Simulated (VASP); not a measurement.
A run of VASP 6.6.1 is set up as follows.

INCAR

```
ALGO = Normal
DIPOL = 0.5 0.5 0.500
EDIFF = 1E-6
ENCUT = 520
GGA = PE
GGA_COMPAT = False
IDIPOL = 3
ISIF = 2
ISMEAR = 0
LASPH = True
LCHARG = False
LDIPOL = True
LREAL = False
LWAVE = False
NBANDS = 56
NELM = 120
NELMDL = -8
PREC = Accurate
SIGMA = 0.03
```

KPOINTS

```
k-points
0
Gamma
  4 3 1
```

POSCAR

```
MgTe
1.0
    4.6096405863      0.0000000000      0.0000000000
    0.0000000000      7.4969978767      0.0000000000
    0.0000000000      0.0000000000     31.2989173573
Mg Te
10 10
Direct
    0.5000000000     -0.0552356236      0.2446057740
    1.0000000000      0.5193936369      0.2626460479
    1.0000000000      0.0067831569      0.3527857820
    0.5000000000      0.5095474563      0.3927850459
    0.5000000000      0.0061069352      0.4794012200
    1.0000000000      0.5061072329      0.5205979881
    1.0000000000      0.0095482810      0.6072142173
    0.5000000000      0.5067834735      0.6472133266
    0.5000000000      0.0193926991      0.7373538146
    1.0000000000      0.4447657855      0.7553946178
    0.5000000000      0.6058287685      0.2167830306
    1.0000000000      0.1298940773      0.2671572054
    1.0000000000      0.6304214196      0.3498194032
    0.5000000000      0.1323792232      0.3945499283
    0.5000000000      0.6298798395      0.4781544320
    1.0000000000      0.1298797642      0.5218443353
    1.0000000000      0.6323804796      0.6054490719
    0.5000000000      0.1304215160      0.6501799580
    0.5000000000      0.6298921735      0.7328417917
    1.0000000000      0.1058297050      0.7832165356
```

Potentials or basis: VASP PAW PBE potentials, release 64 (Mg, Te).

Run with:

```sh
$ cat potpaw_PBE.64/Mg/POTCAR potpaw_PBE.64/Te/POTCAR > POTCAR
$ mpirun -np 1 vasp_std > vasp.out
```

Q: Predict the band gap on the k mesh.

A: 2.37 eV.

Q: Predict the largest force.

A: 0.054 eV/Å.

Forces on the atoms (eV/Å):
```
Mg   0.000 -0.007  0.024
Mg   0.000 -0.051 -0.016
Mg   0.000  0.006  0.002
Mg   0.000  0.008 -0.008
Mg   0.000  0.006  0.003
Mg   0.000  0.006 -0.003
Mg   0.000  0.008  0.008
Mg   0.000  0.006 -0.002
Mg   0.000 -0.051  0.016
Mg   0.000 -0.007 -0.024
Te   0.000  0.024 -0.007
Te   0.000  0.013 -0.008
Te   0.000  0.005  0.015
Te   0.000 -0.010  0.003
Te   0.000  0.004  0.001
Te   0.000  0.004 -0.001
Te   0.000 -0.010 -0.003
Te   0.000  0.005 -0.015
Te   0.000  0.013  0.008
Te   0.000  0.024  0.007
```

Caveat: spin-orbit coupling is left out, which moves the levels of the heavy elements.

Timing: the PBE single point behind this (20 atoms in its input) took 23 min on one MPI rank of virtual AMD Turin. The host was shared with other jobs, which can slow a run.
